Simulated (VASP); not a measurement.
## B13N12 (a cell with a defect): single point with HSE06

System: B13N12 (a cell with a defect).

```
B N
1.0
     0.00000    3.60580    3.60580
     3.60580    0.00000    3.60580
     5.40869    5.40869    0.00000
B N
13 12
Direct
  0.99766 0.99596 0.00079
  0.00008 0.99837 0.66910
  0.46623 0.46454 0.25729
  0.01001 0.00831 0.32450
  0.50071 0.49902 0.98675
  0.50580 0.50410 0.67717
  0.00452 0.49773 0.99484
  0.49270 0.00148 0.32744
  0.00136 0.49018 0.67855
  0.49944 0.00282 0.99483
  0.00317 0.49102 0.32742
  0.49187 0.99966 0.67856
  0.46560 0.46389 0.45948
  0.12628 0.12458 0.08233
  0.12605 0.12437 0.75244
  0.64297 0.64127 0.42479
  0.12543 0.12373 0.41542
  0.63630 0.63460 0.05648
  0.63487 0.63318 0.74482
  0.12401 0.62529 0.08041
  0.62400 0.14374 0.41265
  0.13300 0.62812 0.74987
  0.62698 0.12231 0.08041
  0.14542 0.62231 0.41267
  0.62983 0.13132 0.74987
```

* Program: VASP 6.6.1
* Task: single point
* Functional: HSE06
* Potentials or basis: VASP PAW PBE potentials, release 64 (B, N)
* Cutoff: 520 eV
* k mesh: 1 × 1 × 1, shifted
* Occupations: fermi-dirac, width 0.05 eV
* Spin: collinear spin
* Starting moments: [0.0, 0.0, 0.167, 0.0, 0.0, 0.0, 0.0, 0.0, 0.0, 0.0, 0.0, 0.0, 0.167, 0.0, 0.0, 0.167, 0.0, 0.167, 0.0, 0.0, 0.167, 0.0, 0.0, 0.167, 0.0] μB

```json
{"Largest force": "0.491 eV/Å", "Net moment": "1.00 μB per cell", "Site moments": "B +0.01, +0.00, +0.23, -0.00, -0.01, +0.26 (each value once); N +0.01, +0.00, +0.03, +0.02 (each value once) μB", "Valence electrons inside the program's atomic spheres": "B 2.02, 2.00, 2.22, 1.98, 2.04, 2.08, 2.03, 1.97, 2.19 (each value once); N 4.00, 4.01, 4.06, 4.07, 4.05, 3.99, 3.94 (each value once)"}
```

Forces on the atoms (eV/Å):
```
B    0.012  0.012  0.001
B    0.020  0.017 -0.006
B    0.295  0.294  0.261
B    0.015  0.015  0.043
B   -0.061 -0.060  0.131
B    0.085  0.085  0.112
B    0.026  0.001  0.018
B   -0.067  0.039 -0.082
B    0.094  0.010 -0.066
B    0.002  0.025  0.018
B    0.039 -0.064 -0.083
B    0.010  0.094 -0.066
B   -0.287 -0.289  0.173
N   -0.006 -0.005 -0.014
N   -0.001  0.002  0.042
N   -0.037 -0.037 -0.251
N   -0.028 -0.029  0.044
N   -0.012 -0.013 -0.268
N    0.008  0.008 -0.090
N   -0.020  0.036 -0.024
N    0.102 -0.160  0.100
N   -0.059 -0.003 -0.033
N    0.036 -0.020 -0.024
N   -0.162  0.102  0.101
N   -0.004 -0.058 -0.036
```

Levels at points of the mesh, in eV from the Fermi level:
Spin up:
| k point | band 47 | band 48 | band 49 | band 50 | band 51 | band 52 |
| --- | --- | --- | --- | --- | --- | --- |
| (0.25, 0.25, 0.25) | -4.18 | -3.81 | -1.00 | 2.03 | 3.75 | 4.82 |
Spin down:
```tsv
k point	band 46	band 47	band 48	band 49	band 50	band 51
(0.25, 0.25, 0.25)	-4.83	-4.15	-3.73	1.00	3.01	4.05
```

Run time: 3.8 min on 1 thread of Oxide Virtual Turin-like Processor (shared host), peak memory 0.44 GiB.

Caveat: the k points lie up to 1.51 Å⁻¹ apart, too coarse for converged energies, forces and pressures; the cell carries a net charge on a neutralising background, which shifts energy and pressure; the cell is charged against a uniform background, so pressure and absolute levels hang on convention; the PAW data sets were made with another functional, which shifts forces and pressure a little.
